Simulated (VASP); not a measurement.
# PtSe2 in VASP: further runs, part 2 of 2

VASP 6.6.1. Earlier steps stand in the parts before.

## Step 3: Single point, PBE+D3(BJ)

This run uses another cell than the first one.

File INCAR:

```
PREC = Accurate
ENCUT = 400
EDIFF = 1E-6
ISMEAR = 0
SIGMA = 0.05
LREAL = False
LASPH = True
NELM = 120
ALGO = Normal
ISIF = 2
LWAVE = False
LCHARG = True
LDIPOL = True
IDIPOL = 3
DIPOL = 0.5 0.5 0.500
GGA = PE
IVDW = 12
LELF = True
LVHAR = True
LVACPOTAV = True
NBANDS = 18
GGA_COMPAT = False
NELMDL = -8
```

File KPOINTS:

```
regular mesh
0
Gamma
  12 12 1
```

File POSCAR:

```
PtSe2
1.0
    3.7060697273      0.0000000000      0.0000000000
   -1.8530348637      3.2095505320      0.0000000000
    0.0000000000      0.0000000000     22.9588359756
Pt Se
1 2
Direct
    0.0000000000      0.0000000000      0.5000000456
    0.3333333333      0.6666666667      0.5577194304
    0.6666666667      0.3333333333      0.4422805240
```

Potentials or basis: VASP PAW PBE potentials, release 64 (Pt, Se).

Started as:

```console
$ cat potpaw_PBE.64/Pt/POTCAR potpaw_PBE.64/Se/POTCAR > POTCAR
$ mpirun -np 1 vasp_std > vasp.out
```

OUTCAR:

```text
PREC = Accurate
   ENCUT = 400
   EDIFF = 1E-6
   ISMEAR = 0
   LREAL = False
   LASPH = True
   NELM = 120
   ISIF = 2
   GGA = PE
   IVDW = 12
   NELMDL = -8
 IVDW          = 12

 ion  position               nearest neighbor table
   1  0.000  0.000  0.500-   2 2.52   2 2.52   2 2.52   3 2.52   3 2.52   3 2.52
   2  0.333  0.667  0.558-   1 2.52   1 2.52   1 2.52
   3  0.667  0.333  0.442-   1 2.52   1 2.52   1 2.52

  LATTYP: Found a hexagonal cell.
 ALAT       =     3.7060697273
 C/A-ratio  =     6.1949282299

  Lattice vectors:

 A1 = (   3.7060697273,   0.0000000000,   0.0000000000)
 A2 = (  -1.8530348637,   3.2095505320,   0.0000000000)
 A3 = (   0.0000000000,   0.0000000000,  22.9588359756)

Analysis of symmetry for initial positions (statically):
=====================================================================
 Subroutine PRICEL returns:
 Original cell was already a primitive cell.

 Routine SETGRP: Setting up the symmetry group for a
 hexagonal supercell.

 Subroutine GETGRP returns: Found 12 space group operations
 (whereof 12 operations were pure point group operations)
 out of a pool of 24 trial point group operations.

The static configuration has the point symmetry D_3d.

Analysis of symmetry for dynamics (positions and initial velocities):
=====================================================================
 Subroutine PRICEL returns:
 Original cell was already a primitive cell.

 Routine SETGRP: Setting up the symmetry group for a
 hexagonal supercell.

 Subroutine GETGRP returns: Found 12 space group operations
 (whereof 12 operations were pure point group operations)
 out of a pool of 24 trial point group operations.

The dynamic configuration has the point symmetry D_3d.

 Subroutine INISYM returns: Found 12 space group operations
 (whereof 12 operations are pure point group operations),
 and found     1 'primitive' translations

----------------------------------------------------------------------------------------

                                     Primitive cell

  volume of cell :     273.0912

  direct lattice vectors                    reciprocal lattice vectors
     3.706069727  0.000000000  0.000000000     0.269827627  0.155785053  0.000000000
    -1.853034864  3.209550532  0.000000000     0.000000000  0.311570106  0.000000000
     0.000000000  0.000000000 22.958835976     0.000000000  0.000000000  0.043556215

  length of vectors
     3.706069727  3.706069727 22.958835976     0.311570106  0.311570106  0.043556215

  position of ions in fractional coordinates (direct lattice)
     0.000000000  0.000000000  0.500000046
     0.333333333  0.666666667  0.557719430
     0.666666667  0.333333333  0.442280524

  ion indices of the primitive-cell ions
   primitive index   ion index
                 1           1
                 2           2
                 3           3

----------------------------------------------------------------------------------------

 KPOINTS: regular mesh

Automatic generation of k-mesh.
 Grid dimensions read from file:
 generate k-points for:   12   12    1

 Generating k-lattice:

  Cartesian coordinates                     Fractional coordinates (reciprocal lattice)
     0.022485636  0.012982088  0.000000000     0.083333333  0.000000000  0.000000000
     0.000000000  0.025964176  0.000000000     0.000000000  0.083333333  0.000000000
     0.000000000  0.000000000  0.043556215     0.000000000  0.000000000  1.000000000

  Length of vectors
     0.025964176  0.025964176  0.043556215

  Shift w.r.t. Gamma in fractional coordinates (k-lattice)
     0.000000000  0.000000000  0.000000000

 Subroutine IBZKPT returns following result:
 ===========================================

 Found     19 irreducible k-points:

 Following reciprocal coordinates:
            Coordinates               Weight
  0.000000  0.000000  0.000000      1.000000
  0.083333  0.000000  0.000000      6.000000
  0.166667 -0.000000  0.000000      6.000000
  0.250000 -0.000000  0.000000      6.000000
  0.333333  0.000000  0.000000      6.000000
  0.416667  0.000000  0.000000      6.000000
[... 11 lines left out ...]
  0.333333  0.250000  0.000000     12.000000
  0.333333  0.333333  0.000000      2.000000
   k-points           NKPTS =     19   k-points in BZ     NKDIM =     19   number of bands    NBANDS=     18
   number of dos      NEDOS =    301   number of ions     NIONS =      3
   total plane-waves  NPLWV =  86400
   dimension x,y,z NGX =    24 NGY =   24 NGZ =  150
   dimension x,y,z NGXF=    48 NGYF=   48 NGZF=  300
   ions per type =               1   2
   NGX,Y,Z   is equivalent  to a cutoff of  10.77, 10.77, 10.86 a.u.
   NGXF,Y,Z  is equivalent  to a cutoff of  21.53, 21.53, 21.72 a.u.
 SYSTEM =  unknown system
   PREC   = accura    normal or accurate (medium, high low for compatibility)
   ISTART =      0    job   : 0-new  1-cont  2-samecut
   ICHARG =      2    charge: 1-file 2-atom 10-const
   ISPIN  =      1    spin polarized calculation?
   LNONCOLLINEAR =      F non collinear calculations
   LSORBIT =      F    spin-orbit coupling
   LASPH  =      T    aspherical Exc in radial PAW
   ENCUT  =  400.0 eV  29.40 Ry    5.42 a.u.   6.04  6.04 37.44*2*pi/ulx,y,z
   NELM   =    120;   NELMIN=  2; NELMDL= -8     # of ELM steps
   EDIFF  = 0.1E-05   stopping-criterion for ELM
   LREAL  =      F    real-space projection
   EDIFFG = 0.1E-04   stopping-criterion for IOM
   NSW    =      0    number of steps for IOM
   IBRION =     -1    ionic relax: 0-MD 1-quasi-New 2-CG
   NFREE  =      0    steps in history (QN), initial steepest desc. (CG)
   ISIF   =      2    stress and relaxation
   ISYM   =      2    0-nonsym 1-usesym 2-fastsym
   POTIM  = 0.5000    time-step for ionic-motion
   TEBEG  =    0.0;   TEEND  =   0.0 temperature during run
   PSTRESS=    0.0 pullay stress
   NELECT =      22.0000    total number of electrons
   NUPDOWN=      -1.0000    fix difference up-down
   EMIN   =  10.00;   EMAX   =-10.00  energy-range for DOS
   EFERMI =   0.00;   METHOD = LEGACY
   ISMEAR =     0;   SIGMA  =   0.05  broadening in eV -4-tet -1-fermi 0-gaus
   EFERMI_NEDOS =   21; number of points for ismear=-14 and -15
   IALGO  =     38    algorithm
   IMIX   =      4    mixing-type and parameters
     AMIX     =   0.40;   BMIX     =  1.00
     AMIX_MAG =   1.60;   BMIX_MAG =  1.00
  volume/ion in A,a.u.               =      91.03       614.30
  Fermi-wavevector in a.u.,A,eV,Ry     =   0.707044  1.336120  6.801707  0.499911
  Thomas-Fermi vector in A             =   1.792987
   LORBIT       =      0    0 simple, 1 ext, 2 COOP (PROOUT), +10 PAW based schemes
   GGA     = PE    functional components
   LHFCALC =     F    Hartree Fock is set to
   AEXX    =    0.0000 exact exchange contribution
   IVDW    =    12    specifies the selected vdW correction
   LEPSILON=     F    determine dielectric tensor
   LRPA    =     F    only Hartree local field effects (RPA)
 non-spin polarized calculation
 Gauss-broadening in eV      SIGMA  =   0.05
  energy-cutoff  :      400.00
  volume of cell :      273.09
 maximum number of plane-waves:      5016
   NGX = 13   NGY = 13   NGZ = 75

 dipolmoment           0.000000      0.000000     -0.000000 electrons x Angstroem

 number of electron      21.9999994 magnetization

 dipolmoment           0.000000      0.000000      0.000000 electrons x Angstroem

 Free energy of the ion-electron system (eV)
  ---------------------------------------------------
  ext. energy  EPLUGINS =         0.00000000
  ---------------------------------------------------
  free energy    TOTEN  =       -14.28677037 eV

  energy without entropy =      -14.28677037  energy(sigma->0) =      -14.28677037

 E-fermi :  -2.9446     XC(G=0):  -2.9532

 val. band max:       -3.1765702980   @ k =   0.0833   0.0000   0.0000
 cond. band min:      -1.8093115488   @ k =   0.2500  -0.0000   0.0000
 fundamental gap:      1.3672587492
 Fermi energy:        -2.9445672015

 k-point     1 :       0.0000    0.0000    0.0000
  band No.  band energies     occupation
      1     -17.2274      2.00000
      2     -15.4642      2.00000
      3      -8.3358      2.00000
      4      -8.2742      2.00000
      5      -8.2742      2.00000
      6      -6.0622      2.00000
[... 376 lines left out ...]
      5      -8.0911      2.00000
      6      -6.6588      2.00000
[... 10 lines left out ...]
     17       5.5948      0.00000
     18       5.8318      0.00000

------------------------ aborting loop because EDIFF is reached ----------------------------------------

 Edisp (eV)   -0.89666

 E8    (eV) :    -0.4118

  FORCE on cell =-STRESS in cart. coord.  units (eV):
  Direction    XX          YY          ZZ          XY          YZ          ZX
  --------------------------------------------------------------------------------------
  -------------------------------------------------------------------------------------
  Total      -0.02143    -0.02143    -0.03503     0.00000     0.00000     0.00000
  in kB      -0.12572    -0.12572    -0.20551     0.00000     0.00000     0.00000
  external pressure =       -0.15 kB  Pullay stress =        0.00 kB

 VOLUME and BASIS-vectors are now :
 -----------------------------------------------------------------------------
  energy-cutoff  :      400.00
  volume of cell :      273.09
      direct lattice vectors                 reciprocal lattice vectors
     3.706069727  0.000000000  0.000000000     0.269827627  0.155785053  0.000000000
    -1.853034864  3.209550532  0.000000000     0.000000000  0.311570106  0.000000000
     0.000000000  0.000000000 22.958835976     0.000000000  0.000000000  0.043556215

 POSITION                                       TOTAL-FORCE (eV/Angst)
 -----------------------------------------------------------------------------------
      0.00000      0.00000     11.47942         0.000000      0.000000     -0.000000
     -0.00000      2.13970     12.80459        -0.000000      0.000000     -0.001077
      1.85303      1.06985     10.15425         0.000000     -0.000000      0.001077
 -----------------------------------------------------------------------------------
    total drift:                               -0.000000      0.000000     -0.000109

  FREE ENERGIE OF THE ION-ELECTRON SYSTEM (eV)
  ---------------------------------------------------
  free  energy   TOTEN  =       -15.1834325791 eV

  energy  without entropy=      -15.1834325791  energy(sigma->0) =      -15.18343258

 vacuum level on the upper side and lower side of the slab         2.472         2.472
```

It took 52 s on 1 thread of Intel Xeon 6975P-C (Granite Rapids), shared host; peak memory 0.29 GiB.

Results:

* Free energy: -15.1834 eV
* Band gap on the k mesh: 1.37 eV (least direct gap 1.67 eV)
* Dispersion energy per atom: -0.299 eV

Levels at points of the mesh, in eV from the valence-band top:
```csv
k point,band 9,band 10,band 11,band 12,band 13,band 14
"(0.00, 0.00, 0.00)",-0.68,0.00,0.00,2.95,2.95,4.50
"(0.50, 0.00, 0.00)",-1.97,-1.80,-1.48,2.40,2.69,4.66
```

Caveat: spin-orbit coupling is left out, which moves the levels of the heavy elements.
